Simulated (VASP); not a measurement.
Wanted: the native input for a VASP 6.6.1 run.

```yaml
Task: electric field gradients
Functional: LDA
Potentials_or_basis: VASP PAW LDA potentials, release 64 (Bi_d, Te)
Cutoff: 520 eV
k_mesh: 8 × 8 × 8
Occupations: fermi-dirac, width 0.08 eV
Spin: no spin polarisation
Dipole_correction: no
Further_INCAR_settings: ALGO = Normal; EDIFF = 1e-08; NBANDS = 32
```

The structure of Bi2Te3 lies in POSCAR:

```
Bi2Te3
1.0
    2.2085012539      1.2750787934      9.7477366000
   -2.2085012539      1.2750787934      9.7477366000
    0.0000000000     -2.5501575869      9.7477366000
Bi Te
2 3
Direct
    0.8120000000      0.8120000000      0.8120000000
    0.4020000000      0.4020000000      0.4020000000
    0.6110000000      0.6110000000      0.6110000000
    0.2000000000      0.2000000000      0.2000000000
    0.0000000000      0.0000000000      0.0000000000
```

This cell differs from its parent crystal: zz strain of -2 %.

These files were run (other wordings do the same):

INCAR

```
SYSTEM = Bi2Te3
ALGO = Normal ; EDIFF = 1E-8
ENCUT = 520 ; ISIF = 2
ISMEAR = -1 ; LASPH = .True.
LCHARG = .False. ; LEFG = .True.
LREAL = .False. ; LWAVE = .False.
NBANDS = 32 ; NELM = 60
PREC = Accurate ; SIGMA = 0.08
```

KPOINTS

```
k-points
0
Gamma
  8 8 8
  0 0 0
```

Potentials or basis: VASP PAW LDA potentials, release 64 (Bi_d, Te).

Run with:

```console
$ cat potpaw_LDA.64/Bi_d/POTCAR potpaw_LDA.64/Te/POTCAR > POTCAR
$ mpirun -np 1 vasp_std > vasp.out
```

Results of the run:

```
Pressure                                : -0.8 GPa
Largest force                           : 1.183 eV/Å
Band gap on the k mesh                  : zero (bands 24 and 25 overlap by 0.20 eV)
Largest electric field gradient by atom : Bi -61.8, -14.6; Te -8.7, +1.2, +4.5 V/Å²
```

Caveat: the cell differs from its parent crystal (zz strain of -2 %); without QUAD_EFG the Cq values of the log hold for a quadrupole moment of 1 mb, not for the nuclei; spin-orbit coupling is left out, which moves the levels of the heavy elements; forces of over 1 eV/Å act on the atoms, so gaps and moduli don't describe the material at rest.

Wall time 22 min on 1 thread of Intel(R) Xeon(R) Platinum 8559C (Emerald Rapids) (shared host), peak memory 0.83 GiB.
